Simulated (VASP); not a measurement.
Runs of VASP 6.6.1 on Sb. The structure is that of space group R-3m (No. 166), or close to it. The cells are those of the table. 

| task | cell | gap on the mesh (eV) | pressure (GPa) | largest force (eV/Å) |
| --- | --- | --- | --- | --- |
| single point | a = 4.581 Å, angles 57.2°, 2 atoms | none | -3.6 | 0.14 |
| single point | a = 4.508 Å, angles 57.2°, 2 atoms | none | -1.1 | 0.09 |
| single point | a = 4.522 Å, angles 57.2°, 2 atoms | none | (a) | 0.04 |
| single point | a = 4.478 Å, angles 57.2°, 2 atoms | none | (b) | 0.19 |
| electric field gradients | a = 4.401 Å, angles 57.2°, 2 atoms | none | 3.6 | 0.49 |
| single point | a = 4.463 Å, angles 57.2°, 2 atoms | none | 0.7 | 0.25 |
| single point | a = 4.401 Å, angles 57.2°, 2 atoms | none | 3.6 | 0.49 |
| single point | a = 4.432 Å, angles 57.2°, 2 atoms | none | 2.1 | 0.36 |

Alike in all rows: level LDA; potentials or basis VASP PAW LDA potentials, release 64 (Sb); no spin polarisation; k mesh 12 × 12 × 12; cutoff (eV) 520; smearing fermi-dirac 0.03 eV.

Q: Fill in the values left out.

A: (a) -1.7; (b) 0.0.

Caveats: spin-orbit coupling is left out, which moves the levels of the heavy elements; the cell stands under pressure (at least some runs); the cell stands under tension (at least some runs).

A k mesh can miss the band edges, and the runs leave out spin-orbit coupling on Sb.

A gap of «none» marks levels without a gap at the run's occupations.

Time and hardware: 8 timed runs behind this (inputs of 2 atoms) took 35 to 44 s of wall time each (median 37 s), on one MPI rank of Intel Xeon 6975P-C (Granite Rapids). Launch command: `mpirun -np 1 vasp_std > vasp.out`. The hosts were shared, so the times are rough.
